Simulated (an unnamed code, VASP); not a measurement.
Ga in VASP and in the unnamed code

File INCAR:

```
SYSTEM = Ga
PREC = Accurate
ENCUT = 520
EDIFF = 1E-7
ISMEAR = 0
SIGMA = 0.1
LREAL = .FALSE.
LASPH = .TRUE.
NELM = 60
ALGO = Fast
ISIF = 2
LWAVE = .FALSE.
LCHARG = .TRUE.
GGA = PE
LELF = .TRUE.
LVHAR = .TRUE.
NBANDS = 20
```

The input KPOINTS:

```
Automatic mesh
0
G
  16 16 14
  0 0 0
```

Contents of POSCAR:

```
Ga
1.0
    1.5864160000     -4.2061774500      0.0000000000
    1.5864160000      4.2061774500      0.0000000000
    0.0000000000      0.0000000000      3.0888480000
Ga
2
Direct
    0.8977503075      0.1022496925      0.2500000000
    0.1022496925      0.8977503075      0.7500000000
```

Input for the unnamed code:

```yaml
crystal:
  lattice:
    - [1.586416, -4.20617745, 0.0]
    - [1.586416, 4.20617745, 0.0]
    - [0.0, 0.0, 3.088848]
  atoms:
    - { symbol: Ga, position: [0.8977503075, 0.1022496925, 0.25] }
    - { symbol: Ga, position: [0.1022496925, 0.8977503075, 0.75] }
basis:
  ecutwfc: 420
kpoints:
  mp_grid: { grid: [16, 16, 14] }
hamiltonian:
  xc: pbe
scf:
  occupations: { method: gaussian, width: 0.1 }
output:
  forces: true
  stress: true
  eigenvalues: true
```

Alike in both runs: task single point; functional PBE; k mesh 16 × 16 × 14; occupations gaussian, width 0.1 eV; no spin polarisation.

```csv
,VASP,unnamed code
version,VASP 6.6.1,unnamed code
potentials or method,"VASP PAW PBE potentials, release 64 (Ga_d)","scalar-relativistic, plane waves, PAW"
plane-wave cutoff (eV),520,420
valence electrons in the cell,26,26
```

VASP gave:

```
gap on the k mesh at the Fermi level (eV)                     : none
pressure (GPa)                                                : 7.7
traceless stress, the component that is largest in VASP (GPa) : -14.63
rms of the force components (eV/Å)                            : 1.987
```

Problem. What did the unnamed code give for the same quantities?

Solution. gap on the k mesh at the Fermi level (eV): none; pressure (GPa): 7.5; traceless stress, the component that is largest in VASP (GPa): -14.51; rms of the force components (eV/Å): 1.971.

Atom by atom the forces differ by 0.016 eV/Å (rms over components). A gap of «none» marks a metal or a gap that the smearing closes.

Time and hardware:

|  | VASP | unnamed code |
| --- | --- | --- |
| wall time | not given | 16 s |
| run on | 1 core | 1 thread |
| processor | Intel Xeon 8259CL | not recorded |
| launch command | `mpirun -np 1 vasp_std > vasp.out` | `dft run input.yaml --threads 1 --pin off --max-ram 1331MiB --backend cpu --events-out ev --progress --plain --runs-dir out` |

Each time is that of a single run on a shared host, so it is rough. A run may also have computed things that aren't shown. The unnamed code was a development build. These times show the scale of the cost.
